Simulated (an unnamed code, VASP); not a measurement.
## Two plane-wave programs on PtSeS3

INCAR

```
SYSTEM = PtSeS3
ALGO = Normal
EDIFF = 1E-7
EDIFFG = -0.01
ENCUT = 600
GGA = PE
IBRION = 2
ISIF = 3
ISMEAR = 0
LASPH = .True.
LCHARG = .False.
LREAL = .False.
LWAVE = .False.
NELM = 100
NSW = 100
PREC = Accurate
SIGMA = 0.1
```

KPOINTS

```
k-points
0
Gamma
  8 8 8
  0 0 0
```

The input POSCAR:

```
PtSeS3
1.0
    4.7126420175      0.0000000000      0.0000000000
    0.0000000000      4.7126420175      0.0000000000
    0.0000000000      0.0000000000      4.9090546209
Pt Se S
1 1 3
Direct
    0.0000000000      0.0000000000      0.9827885129
    0.5000000000      0.5000000000      0.7032669149
    0.5000000000      0.0000000000      0.8935986742
    0.0000000000      0.5000000000      0.8935986742
    0.0000000000      0.0000000000      0.4707481737
```

Input for the unnamed code:

```yaml
crystal:
  lattice:
    - [4.7126420175, 0.0, 0.0]
    - [0.0, 4.7126420175, 0.0]
    - [0.0, 0.0, 4.9090546209]
  atoms:
    - { symbol: Pt, position: [0.0, 0.0, 0.9827885129] }
    - { symbol: Se, position: [0.5, 0.5, 0.7032669149] }
    - { symbol: S, position: [0.5, 0.0, 0.8935986742] }
    - { symbol: S, position: [0.0, 0.5, 0.8935986742] }
    - { symbol: S, position: [0.0, 0.0, 0.4707481737] }
basis:
  ecutwfc: 420
kpoints:
  mp_grid: { grid: [8, 8, 8] }
hamiltonian:
  xc: pbe
scf:
  occupations: { method: gaussian, width: 0.1 }
output:
  forces: true
  stress: true
  eigenvalues: true
  write_density: true
  write_potential: true
  elf: true
  volumetric_format: npy
relax:
  adjacent_minimum: "off"
  f_tol: 0.01
  max_steps: 80
  cell: { stress_tol: 0.05 }
```

Change from the starting cell: species swapped into the SrHfO3 type (P4mm, No. 99).

Alike in both runs: task relaxation of cell and atoms; functional PBE; k mesh 8 × 8 × 8; occupations gaussian, width 0.1 eV; no spin polarisation.

|  | VASP | unnamed code |
| --- | --- | --- |
| version | VASP 6.6.1 | unnamed code |
| potentials or method | VASP PAW PBE potentials, release 64 (Pt, Se, S), cutoff 600 eV | scalar-relativistic, plane waves, PAW |
| valence electrons in the cell | 34 | 52 |

```csv
,VASP,unnamed code,unnamed code less VASP
"gap on the k mesh at the Fermi level, each at its own relaxed structure (eV)",none,none,-
relaxed volume (Å³/atom),21.86,21.87,+0.013
relaxed cell length with the largest relative difference (Å),5.049,5.054,+0.0043
```

A gap of «none» marks a metal or a gap that the smearing closes. VASP's potentials hold 34 valence electrons a cell and the unnamed code's 52, so a difference there can come from the potentials and not from the codes.

Spin-orbit coupling is off throughout.

Time and hardware:

- unnamed code: 200 s of wall time on 1 thread of an Arm Neoverse V1, started by `dft run input.yaml --threads 1 --pin off --max-ram 2560MiB --backend cpu --events-out ev --progress --plain --runs-dir out`.

Each run was timed once on a shared host, so it is rough. The unnamed code's time covers its whole relaxation, of 7 steps. The unnamed code was a development build. These times show the scale of the cost.
